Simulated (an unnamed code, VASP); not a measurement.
**Two plane-wave programs on Sn**

```
CELL_PARAMETERS angstrom
0.00000 2.28612 2.28612
2.28612 0.00000 2.28612
2.28612 2.28612 0.00000
ATOMIC_POSITIONS crystal
Sn 0.00000 0.00000 0.00000
```

Alike in both runs: task single point; functional PBE; k mesh 16 × 16 × 16; occupations gaussian, width 0.1 eV; no spin polarisation.

```csv
,VASP,unnamed code
version,VASP 6.6.1,unnamed code
potentials or method,"VASP PAW PBE potentials, release 64 (Sn_d)","scalar-relativistic, plane waves, PAW"
plane-wave cutoff (eV),520,420
valence electrons in the cell,14,14
```

|  | VASP | unnamed code | unnamed code less VASP |
| --- | --- | --- | --- |
| gap on the k mesh at the Fermi level (eV) | none | none | - |
| pressure (GPa) | 10.9 | 10.9 | +0.03 |

A gap of «none» marks a metal or a gap that the smearing closes.

Cost of the runs:

- unnamed code: 5 s of wall time on 1 thread (processor not recorded), started by `dft run input.yaml --threads 1 --pin off --max-ram 1331MiB --backend cpu --events-out ev --progress --plain --runs-dir out`.

Each run was timed once on a host shared with other jobs, which can slow it. A time includes anything else that the run computed. The unnamed code was a development build. These times show the scale of the cost.
